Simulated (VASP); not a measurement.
# BN (P6_3mc) in VASP: further runs

Runs on BN. Level: PBEsol. Tasks: single point.

All numbers are computed with VASP 6.6.1; they aren't measurements. Logs are shortened: lines on timing, memory, paths and dates and some standing lists are left out, and cuts for length are marked.

## Step 1: The cell of the first run

Symmetry: P6_3mc, No. 186, hexagonal system. Conventional cell: a = 2.550 Å, b = 2.550 Å, c = 4.210 Å, α = 90.00°, β = 90.00°, γ = 120.00°. Within 2.1 Å of B (site symmetry 3m) lie 4 N at 1.56 to 1.58 Å. Within 2.1 Å of N (site symmetry 3m) lie 4 B at 1.56 to 1.58 Å.

## Step 2: Single point, PBEsol

Contents of INCAR:

```
SYSTEM = BN
ALGO = Normal
EDIFF = 1E-6
ENCUT = 600
GGA = PS
GGA_COMPAT = .FALSE.
ISIF = 2
ISMEAR = 0
LASPH = .TRUE.
LCHARG = .FALSE.
LREAL = .FALSE.
LWAVE = .FALSE.
NBANDS = 16
NELM = 120
PREC = Accurate
SIGMA = 0.02
```

Contents of KPOINTS:

```
k-points
0
G
  12 12 6
  0 0 0
```

Contents of POSCAR:

```
BN
1.0
    2.5500000000      0.0000000000      0.0000000000
   -1.2750000000      2.2083647797      0.0000000000
    0.0000000000      0.0000000000      4.2100000000
B N
2 2
Direct
    0.3333333333      0.6666666667     -0.0002827206
    0.6666666667      0.3333333333      0.4997172794
    0.3333333333      0.6666666667      0.3742827206
    0.6666666667      0.3333333333      0.8742827206
```

Potentials or basis: VASP PAW PBE potentials, release 64 (B, N).

Run with:

```console
> cat potpaw_PBE.64/B/POTCAR potpaw_PBE.64/N/POTCAR > POTCAR
> mpirun -np 1 vasp_std > vasp.out
```

OUTCAR:

```text
SYSTEM = BN
   EDIFF = 1E-6
   ENCUT = 600
   GGA = PS
   ISIF = 2
   ISMEAR = 0
   LASPH = .TRUE.
   LREAL = .FALSE.
   NELM = 120
   PREC = Accurate

 ion  position               nearest neighbor table
   1  0.333  0.667  1.000-   4 1.56   4 1.56   4 1.56   3 1.58
   2  0.667  0.333  0.500-   3 1.56   3 1.56   3 1.56   4 1.58
   3  0.333  0.667  0.374-   2 1.56   2 1.56   2 1.56   1 1.58
   4  0.667  0.333  0.874-   1 1.56   1 1.56   1 1.56   2 1.58

  LATTYP: Found a hexagonal cell.
 ALAT       =     2.5500000000
 C/A-ratio  =     1.6509803922

  Lattice vectors:

 A1 = (   2.5500000000,   0.0000000000,   0.0000000000)
 A2 = (  -1.2750000000,   2.2083647797,   0.0000000000)
 A3 = (   0.0000000000,   0.0000000000,   4.2100000000)

Analysis of symmetry for initial positions (statically):
=====================================================================
 Subroutine PRICEL returns:
 Original cell was already a primitive cell.

 Routine SETGRP: Setting up the symmetry group for a
 hexagonal supercell.

 Subroutine GETGRP returns: Found 12 space group operations
 (whereof  6 operations were pure point group operations)
 out of a pool of 24 trial point group operations.

The static configuration has the point symmetry C_3v.
 The point group associated with its full space group is C_6v.

Analysis of symmetry for dynamics (positions and initial velocities):
=====================================================================
 Subroutine PRICEL returns:
 Original cell was already a primitive cell.

 Routine SETGRP: Setting up the symmetry group for a
 hexagonal supercell.

 Subroutine GETGRP returns: Found 12 space group operations
 (whereof  6 operations were pure point group operations)
 out of a pool of 24 trial point group operations.

The dynamic configuration has the point symmetry C_3v.
 The point group associated with its full space group is C_6v.

 Subroutine INISYM returns: Found 12 space group operations
 (whereof  6 operations are pure point group operations),
 and found     1 'primitive' translations

----------------------------------------------------------------------------------------

                                     Primitive cell

  volume of cell :      23.7079

  direct lattice vectors                    reciprocal lattice vectors
     2.550000000  0.000000000  0.000000000     0.392156863  0.226411870  0.000000000
    -1.275000000  2.208364780  0.000000000     0.000000000  0.452823741  0.000000000
     0.000000000  0.000000000  4.210000000     0.000000000  0.000000000  0.237529691

  length of vectors
     2.550000000  2.550000000  4.210000000     0.452823741  0.452823741  0.237529691

  position of ions in fractional coordinates (direct lattice)
     0.333333333  0.666666667  0.999717279
     0.666666667  0.333333333  0.499717279
     0.333333333  0.666666667  0.374282721
     0.666666667  0.333333333  0.874282721

  ion indices of the primitive-cell ions
   primitive index   ion index
                 1           1
                 2           2
                 3           3
                 4           4

----------------------------------------------------------------------------------------

 KPOINTS: k-points

Automatic generation of k-mesh.
 Grid dimensions read from file:
 generate k-points for:   12   12    6

 Generating k-lattice:

  Cartesian coordinates                     Fractional coordinates (reciprocal lattice)
     0.032679739  0.018867656  0.000000000     0.083333333  0.000000000  0.000000000
     0.000000000  0.037735312  0.000000000     0.000000000  0.083333333  0.000000000
     0.000000000  0.000000000  0.039588282     0.000000000  0.000000000  0.166666667

  Length of vectors
     0.037735312  0.037735312  0.039588282

  Shift w.r.t. Gamma in fractional coordinates (k-lattice)
     0.000000000  0.000000000  0.000000000

 Subroutine IBZKPT returns following result:
 ===========================================

 Found     76 irreducible k-points:

 Following reciprocal coordinates:
            Coordinates               Weight
  0.000000  0.000000  0.000000      1.000000
  0.083333  0.000000  0.000000      6.000000
  0.166667  0.000000  0.000000      6.000000
  0.250000  0.000000  0.000000      6.000000
  0.333333  0.000000  0.000000      6.000000
  0.416667  0.000000  0.000000      6.000000
[... 16 lines left out ...]
  0.250000  0.000000  0.166667     12.000000
  0.333333  0.000000  0.166667     12.000000
 [... further k-points ...]
   k-points           NKPTS =     76   k-points in BZ     NKDIM =     76   number of bands    NBANDS=     16
   number of dos      NEDOS =    301   number of ions     NIONS =      4
   total plane-waves  NPLWV =  14400
   dimension x,y,z NGX =    20 NGY =   20 NGZ =   36
   dimension x,y,z NGXF=    40 NGYF=   40 NGZF=   72
   ions per type =               2   2
   NGX,Y,Z   is equivalent  to a cutoff of  13.04, 13.04, 14.22 a.u.
   NGXF,Y,Z  is equivalent  to a cutoff of  26.08, 26.08, 28.43 a.u.
 SYSTEM =  BN
   PREC   = accura    normal or accurate (medium, high low for compatibility)
   ISTART =      0    job   : 0-new  1-cont  2-samecut
   ICHARG =      2    charge: 1-file 2-atom 10-const
   ISPIN  =      1    spin polarized calculation?
   LNONCOLLINEAR =      F non collinear calculations
   LSORBIT =      F    spin-orbit coupling
   LASPH  =      T    aspherical Exc in radial PAW
   ENCUT  =  600.0 eV  44.10 Ry    6.64 a.u.   5.09  5.09  8.41*2*pi/ulx,y,z
   NELM   =    120;   NELMIN=  2; NELMDL= -5     # of ELM steps
   EDIFF  = 0.1E-05   stopping-criterion for ELM
   LREAL  =      F    real-space projection
   EDIFFG = 0.1E-04   stopping-criterion for IOM
   NSW    =      0    number of steps for IOM
   IBRION =     -1    ionic relax: 0-MD 1-quasi-New 2-CG
   NFREE  =      0    steps in history (QN), initial steepest desc. (CG)
   ISIF   =      2    stress and relaxation
   ISYM   =      2    0-nonsym 1-usesym 2-fastsym
   POTIM  = 0.5000    time-step for ionic-motion
   TEBEG  =    0.0;   TEEND  =   0.0 temperature during run
   PSTRESS=    0.0 pullay stress
   NELECT =      16.0000    total number of electrons
   NUPDOWN=      -1.0000    fix difference up-down
   EMIN   =  10.00;   EMAX   =-10.00  energy-range for DOS
   EFERMI =   0.00;   METHOD = LEGACY
   ISMEAR =     0;   SIGMA  =   0.02  broadening in eV -4-tet -1-fermi 0-gaus
   EFERMI_NEDOS =   21; number of points for ismear=-14 and -15
   IALGO  =     38    algorithm
   IMIX   =      4    mixing-type and parameters
     AMIX     =   0.40;   BMIX     =  1.00
     AMIX_MAG =   1.60;   BMIX_MAG =  1.00
  volume/ion in A,a.u.               =       5.93        40.00
  Fermi-wavevector in a.u.,A,eV,Ry     =   1.435987  2.713622 28.056005  2.062058
  Thomas-Fermi vector in A             =   2.555225
   LORBIT       =      0    0 simple, 1 ext, 2 COOP (PROOUT), +10 PAW based schemes
   GGA     = PS    functional components
   LHFCALC =     F    Hartree Fock is set to
   AEXX    =    0.0000 exact exchange contribution
   IVDW    =     0    specifies the selected vdW correction
   LEPSILON=     F    determine dielectric tensor
   LRPA    =     F    only Hartree local field effects (RPA)
 non-spin polarized calculation
 Gauss-broadening in eV      SIGMA  =   0.02
  energy-cutoff  :      600.00
  volume of cell :       23.71
 maximum number of plane-waves:       805
   NGX = 11   NGY = 11   NGZ = 17

 number of electron      16.0000003 magnetization

 Free energy of the ion-electron system (eV)
  ---------------------------------------------------
  ext. energy  EPLUGINS =         0.00000000
  ---------------------------------------------------
  free energy    TOTEN  =       -36.63220048 eV

  energy without entropy =      -36.63220048  energy(sigma->0) =      -36.63220048

 E-fermi :   7.5603     XC(G=0): -12.9901

 val. band max:        7.4765434114   @ k =   0.0000   0.0000   0.0000
 cond. band min:      12.4501760395   @ k =   0.3333   0.3333   0.0000
 fundamental gap:      4.9736326281
 Fermi energy:         7.5602933674

 k-point     1 :       0.0000    0.0000    0.0000
  band No.  band energies     occupation
      1     -12.9130      2.00000
      2      -8.7084      2.00000
      3      -3.4978      2.00000
      4       5.3342      2.00000
      5       5.3342      2.00000
      6       7.2104      2.00000
[... 8 lines left out ...]
     15      19.3014      0.00000
     16      23.5285      0.00000

 k-point     2 :       0.0833    0.0000    0.0000
  band No.  band energies     occupation
      1     -12.7616      2.00000
      2      -8.5921      2.00000
      3      -3.3478      2.00000
      4       4.6385      2.00000
      5       5.0493      2.00000
      6       6.8999      2.00000
[... 8 lines left out ...]
     15      19.7421      0.00000
     16      23.2962      0.00000

 k-point     3 :       0.1667    0.0000    0.0000
  band No.  band energies     occupation
      1     -12.3122      2.00000
      2      -8.2595      2.00000
      3      -2.9034      2.00000
      4       2.9678      2.00000
      5       4.3818      2.00000
      6       5.4867      2.00000
[... 8 lines left out ...]
     15      20.8876      0.00000
     16      22.6150      0.00000

 k-point     4 :       0.2500    0.0000    0.0000
  band No.  band energies     occupation
      1     -11.5814      2.00000
      2      -7.7732      2.00000
      3      -2.1854      2.00000
      4       0.9912      2.00000
      5       3.6360      2.00000
      6       3.7196      2.00000
[... 8 lines left out ...]
     15      22.3680      0.00000
     16      22.7571      0.00000
[... 324 lines left out ...]
 k-point    22 :       0.1667    0.0000    0.1667
  band No.  band energies     occupation
      1     -12.1482      2.00000
      2      -8.8020      2.00000
      3      -2.0957      2.00000
      4       3.1137      2.00000
      5       4.5143      2.00000
      6       5.0419      2.00000
[... 8 lines left out ...]
     15      20.5696      0.00000
     16      22.6398      0.00000

 k-point    23 :       0.2500    0.0000    0.1667
  band No.  band energies     occupation
      1     -11.4223      2.00000
      2      -8.2553      2.00000
      3      -1.5257      2.00000
      4       1.2112      2.00000
      5       3.2784      2.00000
      6       3.7760      2.00000
[... 8 lines left out ...]
     15      22.0308      0.00000
     16      22.8625      0.00000

 k-point    24 :       0.3333    0.0000    0.1667
  band No.  band energies     occupation
      1     -10.4607      2.00000
      2      -7.6678      2.00000
      3      -1.3849      2.00000
      4       0.0788      2.00000
      5       1.4945      2.00000
      6       3.1540      2.00000
[... 8 lines left out ...]
     15      23.4161      0.00000
     16      23.6597      0.00000

 [... further k-points ...]
[... 5 lines left out ...]
  --------------------------------------------------------------------------------------
  -------------------------------------------------------------------------------------
  Total       -0.5289728     -0.5289728     -0.2685466      0.0000000      0.0000000     -0.0000000
  in kB      -35.7479231    -35.7479231    -18.1483510      0.0000000      0.0000000     -0.0000000
  external PRESSURE =     -29.8813990 kB  Pullay stress =       0.0000000 kB

 VOLUME and BASIS-vectors are now :
 -----------------------------------------------------------------------------
  energy-cutoff  :      600.00
  volume of cell :       23.71
      direct lattice vectors                 reciprocal lattice vectors
     2.550000000  0.000000000  0.000000000     0.392156863  0.226411870  0.000000000
    -1.275000000  2.208364780  0.000000000     0.000000000  0.452823741  0.000000000
     0.000000000  0.000000000  4.210000000     0.000000000  0.000000000  0.237529691

 POSITION                                       TOTAL-FORCE (eV/Angst)
 -----------------------------------------------------------------------------------
     -0.00000      1.47224      4.20881        -0.000000      0.000000      0.003107
      1.27500      0.73612      2.10381         0.000000      0.000000      0.003107
     -0.00000      1.47224      1.57573        -0.000000      0.000000     -0.003107
      1.27500      0.73612      3.68073         0.000000     -0.000000     -0.003107
 -----------------------------------------------------------------------------------
    total drift:                               -0.000000     -0.000000     -0.000355

  FREE ENERGIE OF THE ION-ELECTRON SYSTEM (eV)
  ---------------------------------------------------
  free  energy   TOTEN  =       -36.6322004808 eV

  energy  without entropy=      -36.6322004808  energy(sigma->0) =      -36.63220048
```

Wall time 23 s (1 thread of Intel Xeon (Emerald Rapids), shared host); peak memory 0.15 GiB.

Results:

| Item | Value |
| --- | --- |
| Free energy | -36.6322 eV |
| Pressure | -3.0 GPa |
| Largest force | 0.003 eV/Å |
| Band gap on the k mesh | 4.97 eV (least direct gap 8.18 eV) |

Forces on the atoms (eV/Å):
```
B    0.000  0.000  0.003
B    0.000  0.000  0.003
N    0.000  0.000 -0.003
N    0.000  0.000 -0.003
```

Stress tensor (GPa, compression positive):
```
-3.57  0.00  0.00
 0.00 -3.57  0.00
 0.00  0.00 -1.81
```

Levels at points of the mesh, in eV from the valence-band top:
```tsv
k point	band 4	band 5	band 6	band 7	band 8	band 9	band 10	band 11	band 12	band 13
(0.00, 0.00, 0.00)	-2.14	-2.14	-0.27	0.00	0.00	8.28	8.28	8.58	9.40	10.63
(0.50, 0.00, 0.00)	-7.81	-6.94	-5.01	-4.47	-2.11	6.53	7.81	10.50	11.35	12.90
(0.00, 0.00, 0.50)	-5.72	-1.19	-1.19	-1.19	-1.19	9.37	9.37	9.84	9.84	9.84
(0.50, 0.00, 0.50)	-10.07	-3.79	-3.79	-3.57	-3.57	6.44	6.44	9.92	9.92	14.19
```

Caveat: the PAW data sets were made with another functional, which shifts forces and pressure a little. A k mesh can miss the band edges.

(Part 1 of 2 ends here.)
